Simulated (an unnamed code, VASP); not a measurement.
This is a calculation of TaC for VASP 6.6.1.

Contents of INCAR:

```
PREC     = Accurate       # precision mode
ENCUT    = 600            # plane-wave cutoff, eV
EDIFF    = 1E-7           # SCF threshold, eV
ISMEAR   = -1             # smearing method
SIGMA    = 0.05           # smearing width, eV
LREAL    = F              # projectors in reciprocal space
LASPH    = T              # aspherical terms in the spheres
NELM     = 120            # most SCF steps
ALGO     = Normal         # electronic algorithm
ISIF     = 3              # what is computed and relaxed
LWAVE    = F              # write WAVECAR
LCHARG   = F              # write CHGCAR
GGA      = B5             # functional
ALDAX    = 1.0          
AGGAX    = 1.0          
AGGAC    = 1.0          
ALDAC    = 0.0          
IVDW     = 12             # dispersion correction
VDW_S6   = 1.0          
VDW_S8   = 2.6996       
VDW_A1   = 0.4298       
VDW_A2   = 4.2359       
IBRION   = 2              # ionic algorithm
NSW      = 60             # ionic steps
EDIFFG   = -0.01          # ionic threshold
GGA_COMPAT= F            
NELMIN   = 4
```

File KPOINTS:

```
regular mesh
0
Gamma
  10 10 10
```

POSCAR

```
TaC
1.0
    0.0000000000      2.2230000000      2.2230000000
    2.2230000000      0.0000000000      2.2230000000
    2.2230000000      2.2230000000      0.0000000000
Ta C
1 1
Direct
    0.0000000000      0.0000000000      0.0000000000
    0.5000000000      0.5000000000      0.5000000000
```

Potentials or basis: VASP PAW PBE potentials, release 64 (Ta_pv, C).

Run with:

```console
$ cat potpaw_PBE.64/Ta_pv/POTCAR potpaw_PBE.64/C/POTCAR > POTCAR
$ mpirun -np 1 vasp_std > vasp.out
```

Task: Translate it to the unnamed code. Potentials there: unnamed-code PAW.

Result: As run (the cutoff follows the program's own potentials):

Contents of input.yaml:

```yaml
crystal:
  lattice:
    - [0.0, 2.223, 2.223]
    - [2.223, 0.0, 2.223]
    - [2.223, 2.223, 0.0]
  atoms:
    - { symbol: Ta, position: [0.0, 0.0, 0.0] }
    - { symbol: C, position: [0.5, 0.5, 0.5] }
hamiltonian:
  xc: blyp
  pseudopotentials: { kind: paw }
  dispersion: d3bj
kpoints:
  mp_grid: { grid: [10, 10, 10] }
scf:
  occupations: { method: fermi_dirac, width: 0.05 }
output:
  forces: true
  stress: true
relax:
  f_tol: 0.01
  max_steps: 40
  cell: { stress_tol: 0.05 }
```

Potentials or basis: unnamed-code PAW.

Run with:

```console
$ dft run input.yaml --threads 2 --pin off --max-ram 5632MiB --backend cpu --events-out ev --progress --plain --runs-dir out
```

Both were run:

|  | VASP | unnamed code | unnamed code less VASP |
| --- | --- | --- | --- |
| relaxed volume (Å³/atom) | 11.07 | 11.00 | -0.066 |
| relaxed length of the cell vector where the two differ most in proportion (Å) | 3.151 | 3.145 | -0.0063 |

VASP's potentials were made for PBE, not for BLYP. VASP's potentials hold 15 valence electrons a cell and the unnamed code's 17, so a difference there can come from the potentials and not from the codes.

Spin-orbit coupling is off throughout. Noted on the unnamed code's run: the plane-wave basis is chosen anew once the cell has moved, so the energies of steps on either side of that aren't comparable.

Cost of the runs:

|  | VASP | unnamed code |
| --- | --- | --- |
| wall time | not given | 2.1 s |
| run on | 1 core | 2 threads |
| processor | Intel Xeon 8259CL | Arm Neoverse V2 |
| launch command | `mpirun -np 1 vasp_std > vasp.out` | `dft run input.yaml --threads 2 --pin off --max-ram 5632MiB --backend cpu --events-out ev --progress --plain --runs-dir out` |

Each run was timed once on a shared host, so it is rough. The unnamed code's time covers its whole relaxation, of 4 steps. The unnamed code was a development build.
